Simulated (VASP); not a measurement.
# GaN (P6_3mc) in VASP: single point with PBE

Aim: the single point of GaN with PBE.

Everything below comes from runs of VASP 6.6.1. Logs are shortened: lines on timing, memory, paths and dates and some standing lists are left out, and cuts for length are marked.

**1. The cell of the first run**

It takes space group P6_3mc (No. 186, hexagonal). Conventional cell: a = 3.183 Å, b = 3.183 Å, c = 5.184 Å, α = 90.00°, β = 90.00°, γ = 120.00°. Within 2.6 Å of Ga (site symmetry 3m) lie 4 N at 1.95 Å. N (site symmetry 3m) has 4 Ga at 1.95 Å within 2.6 Å.

**2. Single point, PBE, non-collinear spin, zero start, spin-orbit coupling**

File INCAR:

```
SYSTEM = GaN
  PREC = Accurate
  ENCUT = 520
  EDIFF = 1E-6
  ISMEAR = 0
  SIGMA = 0.01
  LREAL = .FALSE.
  LASPH = .TRUE.
  NELM = 150
  ALGO = Normal
  ISIF = 2
  LWAVE = .FALSE.
  LCHARG = .TRUE.
  MAGMOM = 0 0 0 0 0 0 0 0 0 0 0 0
  LORBIT = 11
  LSORBIT = .TRUE.
  GGA_COMPAT = .FALSE.
  LORBMOM = .TRUE.
  GGA = PE
  LVHAR = .TRUE.
  NBANDS = 50
  KPAR = 2
```

File KPOINTS:

```
Automatic mesh
0
G
  12 12 6
  0 0 0
```

File POSCAR:

```
GaN
1.0
    3.1831500546      0.0000000000      0.0000000000
   -1.5915750273      2.7566888113      0.0000000000
    0.0000000000      0.0000000000      5.1836268250
Ga N
2 2
Direct
    0.3333333333      0.6666666667     -0.0008868441
    0.6666666667      0.3333333333      0.4991131559
    0.3333333333      0.6666666667      0.3758868441
    0.6666666667      0.3333333333      0.8758868441
```

Potentials or basis: VASP PAW PBE potentials, release 64 (Ga_d, N).

Started as:

```sh
> cat potpaw_PBE.64/Ga_d/POTCAR potpaw_PBE.64/N/POTCAR > POTCAR
> mpirun -np 2 vasp_ncl > vasp.out
```

OUTCAR:

```text
SYSTEM = GaN
   PREC = Accurate
   ENCUT = 520
   EDIFF = 1E-6
   ISMEAR = 0
   LREAL = .FALSE.
   LASPH = .TRUE.
   NELM = 150
   ISIF = 2
   LORBIT = 11
   LSORBIT = .TRUE.
   GGA = PE

 ion  position               nearest neighbor table
   1  0.333  0.667  0.999-   4 1.95   4 1.95   4 1.95   3 1.95
   2  0.667  0.333  0.499-   3 1.95   3 1.95   3 1.95   4 1.95
   3  0.333  0.667  0.376-   2 1.95   2 1.95   2 1.95   1 1.95
   4  0.667  0.333  0.876-   1 1.95   1 1.95   1 1.95   2 1.95

  LATTYP: Found a hexagonal cell.
 ALAT       =     3.1831500546
 C/A-ratio  =     1.6284582053

  Lattice vectors:

 A1 = (   3.1831500546,   0.0000000000,   0.0000000000)
 A2 = (  -1.5915750273,   2.7566888113,   0.0000000000)
 A3 = (   0.0000000000,   0.0000000000,   5.1836268250)

Analysis of symmetry for initial positions (statically):
=====================================================================
 Subroutine PRICEL returns:
 Original cell was already a primitive cell.

 Routine SETGRP: Setting up the symmetry group for a
 hexagonal supercell.

 Subroutine GETGRP returns: Found 12 space group operations
 (whereof  6 operations were pure point group operations)
 out of a pool of 24 trial point group operations.

The static configuration has the point symmetry C_3v.
 The point group associated with its full space group is C_6v.

Analysis of symmetry for dynamics (positions and initial velocities):
=====================================================================
 Subroutine PRICEL returns:
 Original cell was already a primitive cell.

 Routine SETGRP: Setting up the symmetry group for a
 hexagonal supercell.

 Subroutine GETGRP returns: Found 12 space group operations
 (whereof  6 operations were pure point group operations)
 out of a pool of 24 trial point group operations.

The dynamic configuration has the point symmetry C_3v.
 The point group associated with its full space group is C_6v.

Analysis of structural, dynamic, and magnetic symmetry:
=====================================================================
 Subroutine PRICEL returns:
 Original cell was already a primitive cell.

 Routine SETGRP: Setting up the symmetry group for a
 hexagonal supercell.

 Subroutine GETGRP returns: Found 12 space group operations
 (whereof  6 operations were pure point group operations)
 out of a pool of 24 trial point group operations.

The overall configuration has the point symmetry C_3v.
 The point group associated with its full space group is C_6v.

 Subroutine INISYM returns: Found 12 space group operations
 (whereof  6 operations are pure point group operations),
 and found     1 'primitive' translations

----------------------------------------------------------------------------------------

                                     Primitive cell

  volume of cell :      45.4861

  direct lattice vectors                    reciprocal lattice vectors
     3.183150055  0.000000000  0.000000000     0.314154213  0.181377019  0.000000000
    -1.591575027  2.756688811  0.000000000     0.000000000  0.362754039  0.000000000
     0.000000000  0.000000000  5.183626825     0.000000000  0.000000000  0.192915122

  length of vectors
     3.183150055  3.183150055  5.183626825     0.362754039  0.362754039  0.192915122

  position of ions in fractional coordinates (direct lattice)
     0.333333333  0.666666667  0.999113156
     0.666666667  0.333333333  0.499113156
     0.333333333  0.666666667  0.375886844
     0.666666667  0.333333333  0.875886844

  ion indices of the primitive-cell ions
   primitive index   ion index
                 1           1
                 2           2
                 3           3
                 4           4

----------------------------------------------------------------------------------------

 KPOINTS: Automatic mesh

Automatic generation of k-mesh.
 Grid dimensions read from file:
 generate k-points for:   12   12    6

 Generating k-lattice:

  Cartesian coordinates                     Fractional coordinates (reciprocal lattice)
     0.026179518  0.015114752  0.000000000     0.083333333  0.000000000  0.000000000
     0.000000000  0.030229503  0.000000000     0.000000000  0.083333333  0.000000000
     0.000000000  0.000000000  0.032152520     0.000000000  0.000000000  0.166666667

  Length of vectors
     0.030229503  0.030229503  0.032152520

  Shift w.r.t. Gamma in fractional coordinates (k-lattice)
     0.000000000  0.000000000  0.000000000

 Subroutine IBZKPT returns following result:
 ===========================================

 Found    114 irreducible k-points:

[... 61 lines left out ...]
   EFERMI_NEDOS =   21; number of points for ismear=-14 and -15
   IALGO  =     38    algorithm
   IMIX   =      4    mixing-type and parameters
     AMIX     =   0.40;   BMIX     =  1.00
     AMIX_MAG =   1.60;   BMIX_MAG =  1.00
  volume/ion in A,a.u.               =      11.37        76.74
  Fermi-wavevector in a.u.,A,eV,Ry     =   1.514315  2.861640 31.200186  2.293149
  Thomas-Fermi vector in A             =   2.623989
   LORBIT       =     11    0 simple, 1 ext, 2 COOP (PROOUT), +10 PAW based schemes
   GGA     = PE    functional components
   LHFCALC =     F    Hartree Fock is set to
   AEXX    =    0.0000 exact exchange contribution
   IVDW    =     0    specifies the selected vdW correction
   LEPSILON=     F    determine dielectric tensor
   LRPA    =     F    only Hartree local field effects (RPA)
 Gauss-broadening in eV      SIGMA  =   0.01
  energy-cutoff  :      520.00
  volume of cell :       45.49
 maximum number of plane-waves:      2496
   NGX = 11   NGY = 11   NGZ = 19

 number of electron      36.0000000 magnetization       0.0000000      0.0000000      0.0000000

 number of electron      35.9999993 magnetization       0.0000000     -0.0000000     -0.0000000

 number of electron      35.9999993 magnetization      -0.0000000     -0.0000000     -0.0000000

 number of electron      35.9999993 magnetization       0.0000000     -0.0000000      0.0000000

 Free energy of the ion-electron system (eV)
  ---------------------------------------------------
  ext. energy  EPLUGINS =         0.00000000
  ---------------------------------------------------
  free energy    TOTEN  =       -24.30805479 eV

  energy without entropy =      -24.30805479  energy(sigma->0) =      -24.30805479

 E-fermi :   5.4839     XC(G=0): -11.6932

 val. band max:        5.3685814974   @ k =   0.0000   0.0000   0.0000
 cond. band min:       7.3079978891   @ k =   0.0000   0.0000   0.0000
 fundamental gap:      1.9394163917
 Fermi energy:         5.4839311243

 k-point     1 :       0.0000    0.0000    0.0000
  band No.  band energies     occupation
      1     -10.6508      1.00000
      2     -10.6508      1.00000
      3      -9.7250      1.00000
      4      -9.7250      1.00000
      5      -8.2648      1.00000
      6      -8.2648      1.00000
[... 1213 lines left out ...]
     47      15.9329      0.00000
     48      15.9347      0.00000

 [... further k-points ...]

 [bands above 48 left out]

------------------------ aborting loop because EDIFF is reached ----------------------------------------

  FORCE on cell =-STRESS in cart. coord.  units (eV):
  Direction    XX          YY          ZZ          XY          YZ          ZX
  --------------------------------------------------------------------------------------
  -------------------------------------------------------------------------------------
  Total        1.7654434      1.7654434      1.8019203      0.0000000      0.0000000      0.0000000
  in kB       62.1850226     62.1850226     63.4698640      0.0000000      0.0000000      0.0000000
  external PRESSURE =      62.6133030 kB  Pullay stress =       0.0000000 kB

 VOLUME and BASIS-vectors are now :
 -----------------------------------------------------------------------------
  energy-cutoff  :      520.00
  volume of cell :       45.49
      direct lattice vectors                 reciprocal lattice vectors
     3.183150055  0.000000000  0.000000000     0.314154213  0.181377019  0.000000000
    -1.591575027  2.756688811  0.000000000     0.000000000  0.362754039  0.000000000
     0.000000000  0.000000000  5.183626825     0.000000000  0.000000000  0.192915122

 POSITION                                       TOTAL-FORCE (eV/Angst)
 -----------------------------------------------------------------------------------
     -0.00000      1.83779      5.17903         0.000000     -0.000000      0.004532
      1.59158      0.91890      2.58722        -0.000000      0.000000      0.004532
     -0.00000      1.83779      1.94846        -0.000000     -0.000000     -0.004532
      1.59158      0.91890      4.54027         0.000000      0.000000     -0.004532
 -----------------------------------------------------------------------------------
    total drift:                               -0.000000      0.000000     -0.001125

  FREE ENERGIE OF THE ION-ELECTRON SYSTEM (eV)
  ---------------------------------------------------
  free  energy   TOTEN  =       -24.3080547907 eV

  energy  without entropy=      -24.3080547907  energy(sigma->0) =      -24.30805479

 orbital moment (x)

 # of ion     p       d       tot
 ----------------------------------------
  1        -0.000  -0.000  -0.000
  2         0.000  -0.000   0.000
  3         0.000   0.000   0.000
  4         0.000   0.000   0.000
 ----------------------------------------
            0.000  -0.000   0.000

 orbital moment (y)

 # of ion     p       d       tot
 ----------------------------------------
  1        -0.000   0.000   0.000
  2        -0.000   0.000  -0.000
  3        -0.000   0.000  -0.000
  4        -0.000   0.000  -0.000
 ----------------------------------------
           -0.000   0.000  -0.000

 orbital moment (z)

 # of ion     p       d       tot
 ----------------------------------------
  1         0.000  -0.000   0.000
  2         0.000  -0.000   0.000
  3         0.000   0.000   0.000
  4         0.000   0.000   0.000
 ----------------------------------------
            0.000  -0.000   0.000

 Spin-Orbit-Coupling matrix elements

 Ion:    1  E_soc:     -0.0107736
 l=   1
     0.0000000    -0.0009731    -0.0009799
    -0.0009731     0.0000000    -0.0009731
    -0.0009799    -0.0009731     0.0000000
 l=   2
     0.0000000    -0.0001625     0.0000000    -0.0001625    -0.0006615
    -0.0001625     0.0000000    -0.0004948    -0.0001597    -0.0001625
     0.0000000    -0.0004948     0.0000000    -0.0004948     0.0000000
    -0.0001625    -0.0001597    -0.0004948     0.0000000    -0.0001625
    -0.0006615    -0.0001625     0.0000000    -0.0001625     0.0000000
 l=   3
     0.0000000     0.0000000     0.0000000     0.0000000     0.0000000     0.0000000     0.0000000
     0.0000000     0.0000000     0.0000000     0.0000000     0.0000000     0.0000000     0.0000000
     0.0000000     0.0000000     0.0000000     0.0000000     0.0000000     0.0000000     0.0000000
     0.0000000     0.0000000     0.0000000     0.0000000     0.0000000     0.0000000     0.0000000
[... 49 lines left out ...]
 l=   2
     0.0000000     0.0000000     0.0000000     0.0000000     0.0000000
     0.0000000     0.0000000     0.0000000     0.0000000     0.0000000
     0.0000000     0.0000000     0.0000000     0.0000000     0.0000000
     0.0000000     0.0000000     0.0000000     0.0000000     0.0000000
     0.0000000     0.0000000     0.0000000     0.0000000     0.0000000
 l=   3
     0.0000000     0.0000000     0.0000000     0.0000000     0.0000000     0.0000000     0.0000000
     0.0000000     0.0000000     0.0000000     0.0000000     0.0000000     0.0000000     0.0000000
     0.0000000     0.0000000     0.0000000     0.0000000     0.0000000     0.0000000     0.0000000
     0.0000000     0.0000000     0.0000000     0.0000000     0.0000000     0.0000000     0.0000000
     0.0000000     0.0000000     0.0000000     0.0000000     0.0000000     0.0000000     0.0000000
     0.0000000     0.0000000     0.0000000     0.0000000     0.0000000     0.0000000     0.0000000
     0.0000000     0.0000000     0.0000000     0.0000000     0.0000000     0.0000000     0.0000000

 total charge

# of ion       s       p       d       tot
------------------------------------------
    1        0.788   0.902  10.183  11.873
    2        0.788   0.902  10.183  11.873
    3        1.224   2.527   0.000   3.751
    4        1.224   2.527   0.000   3.751
--------------------------------------------------
tot          4.024   6.858  20.365  31.247

 magnetization (x)

# of ion       s       p       d       tot
------------------------------------------
    1        0.000   0.000   0.000   0.000
    2        0.000  -0.000   0.000  -0.000
    3        0.000   0.000   0.000   0.000
    4       -0.000   0.000   0.000  -0.000
--------------------------------------------------
tot          0.000   0.000   0.000   0.000

 magnetization (y)

# of ion       s       p       d       tot
------------------------------------------
    1        0.000   0.000   0.000   0.000
    2        0.000   0.000   0.000   0.000
    3       -0.000   0.000   0.000   0.000
    4        0.000   0.000   0.000   0.000
--------------------------------------------------
tot         -0.000   0.000   0.000   0.000

 magnetization (z)

# of ion       s       p       d       tot
------------------------------------------
    1        0.000  -0.000  -0.000  -0.000
    2        0.000   0.000  -0.000   0.000
    3        0.000   0.000   0.000   0.000
    4        0.000   0.000   0.000   0.000
--------------------------------------------------
tot          0.000   0.000  -0.000   0.000
```

Run time: 6.5 min. Hardware: 2 MPI ranks of Intel Xeon Platinum 8488C (Sapphire Rapids), shared host; peak memory 0.48 GiB.

Results:

| Item | Value |
| --- | --- |
| Free energy | -24.3081 eV |
| Pressure | 6.3 GPa |
| Largest force | 0.005 eV/Å |
| Net moment | 0.00 μB per cell |
| Valence electrons inside the program's atomic spheres | Ga 11.87; N 3.75 |

Forces on the atoms (eV/Å):
```
Ga   0.000  0.000  0.005
Ga   0.000  0.000  0.005
N    0.000  0.000 -0.005
N    0.000  0.000 -0.005
```

Moments on the atoms (μB; x, y, z):
```
Ga  0.00 0.00 0.00
Ga  0.00 0.00 0.00
N   0.00 0.00 0.00
N   0.00 0.00 0.00
```

Caveat: the cell stands under pressure.
